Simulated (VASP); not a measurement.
Here is a VASP 6.6.1 calculation.

INCAR

```
SYSTEM = CdS
ALGO = Normal
EDIFF = 1E-8
ENCUT = 520
GGA = CA
IBRION = 8
ISIF = 2
ISMEAR = 0
LASPH = .True.
LCHARG = .True.
LEPSILON = .True.
LREAL = .False.
LWAVE = .False.
NELM = 80
NSW = 1
PREC = Accurate
SIGMA = 0.01
```

File KPOINTS:

```
k-points
0
Gamma
  9 9 4
  0 0 0
```

File POSCAR:

```
CdS
1.0
    4.0738054370      0.0000000000      0.0000000000
   -2.0369027185      3.5280189985      0.0000000000
    0.0000000000      0.0000000000      6.6389621727
Cd S
2 2
Direct
    0.6666666667      0.3333333333      0.5004612220
    0.3333333333      0.6666666667      0.0004612220
    0.6666666667      0.3333333333      0.8765387780
    0.3333333333      0.6666666667      0.3765387780
```

Potentials or basis: VASP PAW LDA potentials, release 64 (Cd, S).

Command:

```sh
$ cat potpaw_LDA.64/Cd/POTCAR potpaw_LDA.64/S/POTCAR > POTCAR
$ mpirun -np 1 vasp_std > vasp.out
```

Q: Estimate the electronic dielectric tensor (diagonal).

A: 6.67, 6.67, 6.83.

Q: Estimate the Born charges (mean of the diagonal).

A: Cd +2.11; S -2.11 e.

Q: What does it give for the highest phonon frequency at Γ, LO-TO splitting left out?

A: 310 cm⁻¹.

Born effective charge tensors (e):
atom 1, Cd
```
2.08 0.00 0.00
0.00 2.08 0.00
0.00 0.00 2.19
```
atom 2, Cd
```
2.08 0.00 0.00
0.00 2.08 0.00
0.00 0.00 2.19
```
atom 3, S
```
-2.08  0.00  0.00
 0.00 -2.08  0.00
 0.00  0.00 -2.19
```
atom 4, S
```
-2.08  0.00  0.00
 0.00 -2.08  0.00
 0.00  0.00 -2.19
```

Run time: the LDA phonon run behind this took 51 min of wall time on one MPI rank of Intel Xeon (Emerald Rapids). The host was shared with other jobs.
